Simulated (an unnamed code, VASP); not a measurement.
**Two plane-wave programs on AlGa2Sb3**

```xyz
6
Lattice="4.3974 0.0000 0.0000 -2.1987 3.8083 0.0000 0.0000 0.0000 10.7671" Properties=species:S:1:pos:R:3 pbc="T T T"
Al    0.0000    2.5388    4.4827
Ga    0.0000    0.0000    8.0799
Ga    2.1987    1.2694    0.8934
Sb    0.0000    0.0000   -0.0001
Sb    0.0000    2.5388    7.1811
Sb    2.1987    1.2694    3.5890
```

Alike in both runs: task single point; functional PBE; k mesh 12 × 12 × 4; occupations gaussian, width 0.01 eV; no spin polarisation.

|  | VASP | unnamed code |
| --- | --- | --- |
| version | VASP 6.6.1 | unnamed code |
| potentials or method | VASP PAW PBE potentials, release 64 (Al, Ga_d, Sb) | scalar-relativistic, plane waves, PAW |
| plane-wave cutoff (eV) | 500 | 420 |
| valence electrons in the cell | 44 | 74 |

VASP gave:

```
gap on the k mesh at the Fermi level (eV) : 0.06
least direct gap on the mesh (eV)         : 0.06
pressure (GPa)                            : 0.1
rms of the force components (eV/Å)        : 0.003
```

Problem. Which values does the unnamed code return?

Solution. gap on the k mesh at the Fermi level (eV): 0.06; least direct gap on the mesh (eV): 0.06; pressure (GPa): 0.0; rms of the force components (eV/Å): 0.001.

Atom by atom the forces differ by 0.003 eV/Å (rms over components). With one functional, cell and mesh, what is left measures potentials, basis and numerics. VASP's potentials hold 44 valence electrons a cell and the unnamed code's 74, so a difference there can come from the potentials and not from the codes.

Neither program's run includes spin-orbit coupling.

Run times:

- unnamed code: 294 s of wall time on 1 thread of an Intel Xeon at 2.7 GHz, started by `dft run input.yaml --threads 1 --pin off --max-ram 2560MiB --backend cpu --events-out ev --progress --plain --runs-dir out`.

Each run was timed once on a host shared with other jobs, which can slow it. A run may also have computed things that aren't shown. The unnamed code was a development build.
